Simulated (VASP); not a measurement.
Set up this calculation in VASP 6.6.1, as the native input.

```
Task                   : relaxation of cell and atoms
Functional             : BLYP
Dispersion             : D3(BJ)
Potentials or basis    : VASP PAW PBE potentials, release 64 (Si, C)
Cutoff                 : 600 eV
k mesh                 : 10 × 10 × 2
Occupations            : fermi-dirac, width 0.05 eV
Spin                   : no spin polarisation
Dipole correction      : no
Further INCAR settings : ALGO = Normal; EDIFF = 1e-06; IBRION = 2; EDIFFG = -0.01; NSW = 60; ISIF = 3
```

The structure of SiC lies in POSCAR:

```
SiC
1.0
    3.0950000000      0.0000000000      0.0000000000
   -1.5475000000      2.6803486247      0.0000000000
    0.0000000000      0.0000000000     15.1700000000
Si C
6 6
Direct
    0.6666666667      0.3333333333      0.4583000000
    0.3333333333      0.6666666667      0.9583000000
    0.6666666667      0.3333333333      0.7917000000
    0.3333333333      0.6666666667      0.2917000000
    0.0000000000      0.0000000000      0.6250000000
    0.0000000000      0.0000000000      0.1250000000
    0.6666666667      0.3333333333      0.3333000000
    0.3333333333      0.6666666667      0.8333000000
    0.6666666667      0.3333333333      0.6667000000
    0.3333333333      0.6666666667      0.1667000000
    0.0000000000      0.0000000000      0.5000000000
    0.0000000000      0.0000000000      0.0000000000
```

These files were run (other wordings do the same):

INCAR

```
AGGAC    = 1.0          
AGGAX    = 1.0          
ALDAC    = 0.0          
ALDAX    = 1.0          
ALGO     = Normal         # electronic algorithm
EDIFF    = 1E-6           # SCF threshold, eV
EDIFFG   = -0.01          # ionic threshold
ENCUT    = 600            # plane-wave cutoff, eV
GGA      = B5             # functional
IBRION   = 2              # ionic algorithm
ISIF     = 3              # what is computed and relaxed
ISMEAR   = -1             # smearing method
IVDW     = 12             # dispersion correction
LASPH    = True           # aspherical terms in the spheres
LCHARG   = False          # write CHGCAR
LREAL    = False          # projectors in reciprocal space
LWAVE    = False          # write WAVECAR
NELM     = 60             # most SCF steps
NSW      = 60             # ionic steps
PREC     = Accurate       # precision mode
SIGMA    = 0.05           # smearing width, eV
VDW_A1   = 0.4298       
VDW_A2   = 4.2359       
VDW_S6   = 1.0          
VDW_S8   = 2.6996
```

KPOINTS

```
k-points
0
Gamma
  10 10 2
```

Potentials or basis: VASP PAW PBE potentials, release 64 (Si, C).

Command:

```bash
$ cat potpaw_PBE.64/Si/POTCAR potpaw_PBE.64/C/POTCAR > POTCAR
$ mpirun -np 1 vasp_std > vasp.out
```

It gave:

```json
{"Relaxed volume": "10.26 Å³/atom", "Relaxed cell": "a = 3.071 Å, b = 3.071 Å, c = 15.077 Å, α = 90.00°, β = 90.00°, γ = 120.00°", "Space group after relaxing (to 0.1 Å)": "P6_3mc (No. 186)", "Energy gained by relaxing": "3.3 meV/atom", "Ionic steps": "7", "Pressure after relaxing": "-0.1 GPa", "Largest force after relaxing": "0.008 eV/Å", "Band gap on the k mesh": "2.33 eV (least direct gap 3.43 eV)", "Dispersion energy per atom": "-0.650 eV"}
```

Caveat: the PAW data sets were made with another functional, which shifts forces and pressure a little.

Wall time 13 min on 1 thread of Intel(R) Xeon(R) Platinum 8259CL CPU @ 2.50GHz (Skylake/Cascade Lake), on a shared host, peak memory 0.37 GiB.
